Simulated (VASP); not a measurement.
Runs of VASP 6.6.1 on ZrAs. It takes space group P6mm (No. 183, hexagonal). Conventional cell: a = 2.949 Å, b = 2.949 Å, c = 5.810 Å, α = 90.00°, β = 90.00°, γ = 120.00°. Zr (site symmetry 6mm) has 1 As at 2.34 Å and 6 Zr at 2.95 Å within 3.1 Å. Within 3.1 Å of As (site symmetry 6mm) lie 1 Zr at 2.34 Å and 6 As at 2.95 Å. 

| task | level | spin | cell | k mesh | cutoff (eV) | smearing | grid for exact exchange (PRECFOCK) | share of exact exchange | screening parameter | gap on the mesh (eV) | pressure (GPa) | moment (μB) | relaxed volume (Å³/atom) | largest force (eV/Å) |
| --- | --- | --- | --- | --- | --- | --- | --- | --- | --- | --- | --- | --- | --- | --- |
| single point | PBE | non-collinear, zero start, SOC | as given | 7 × 7 × 4 | 500 | fermi-dirac 0.05 eV | - | - | - | - | 15.3 | 0.00 | - | 4.66 |
| relaxation of cell and atoms | PBEsol | off | relaxed | 10 × 10 × 5 | 500 | fermi-dirac 0.05 eV | - | - | - | none | 0.0 | - | 21.58 | - |
| single point | BLYP | off | as given | 10 × 10 × 5 | 500 | fermi-dirac 0.05 eV | - | - | - | none | (a) | - | - | 5.17 |
| single point | HSE06 | non-collinear, zero start, SOC | as given | 4 × 4 × 2 | 400 | fermi-dirac 0.05 eV | Normal | 0.25 | 0.2079 1/Å | - | 12.8 | 0.00 | - | 4.02 |
| single point | PBEsol | non-collinear, zero start, SOC | as given | 7 × 7 × 4 | 500 | fermi-dirac 0.05 eV | - | - | - | - | 11.4 | 0.00 | - | 4.46 |
| relaxation of cell and atoms | RPBE | off | relaxed | 10 × 10 × 5 | 500 | fermi-dirac 0.05 eV | - | - | - | none | 0.0 | - | 23.12 | 0.01 |
| relaxation of cell and atoms | BLYP | off | relaxed | 10 × 10 × 5 | 500 | fermi-dirac 0.05 eV | - | - | - | none | 0.0 | - | (b) | - |
| single point | PBE | off | as given | 10 × 10 × 5 | 500 | gaussian 0.029 eV | - | - | - | none | 16.3 | - | - | 4.94 |

Alike in all rows: potentials or basis VASP PAW PBE potentials, release 64 (Zr_sv, As).

Task: Estimate the missing entries.

Result: (a) 21.8; (b) 24.13.

Caveats: some runs use coarse meshes; the PAW data sets were made with another functional, which shifts forces and pressure a little (at least some runs); an odd number of electrons without spin polarisation forces a metal (at least some runs); a magnetic or distorted state may lie lower (at least some runs); the stress differs along the axes, from 11 to 24 GPa (at least some runs); forces of over 1 eV/Å act on the atoms, so gaps and moduli don't describe the material at rest (at least some runs); the stress differs along the axes, from 16 to 34 GPa (at least some runs); the stress differs along the axes, from 7 to 21 GPa (at least some runs).

A k mesh can miss the band edges, and rows without SOC leave out spin-orbit coupling on As, Zr.

A gap of «none» marks levels without a gap at the run's occupations.

Time and hardware: 8 timed runs behind this (inputs of 2 atoms) took 30 s to 17 min of wall time each (median 3.1 min), on one MPI rank of various AMD EPYC and Intel Xeon processors. For example: BLYP single point, 30 s; PBE single point, 48 s; PBE single point with spin-orbit coupling, 2.4 min; PBEsol cell relaxation, 3.8 min; BLYP cell relaxation, 11 min; HSE06 single point with spin-orbit coupling, 17 min. Launch command of the longest: `mpirun -np 1 vasp_ncl > vasp.out`. Each time covers all that its run computed. The hosts were shared with other jobs.
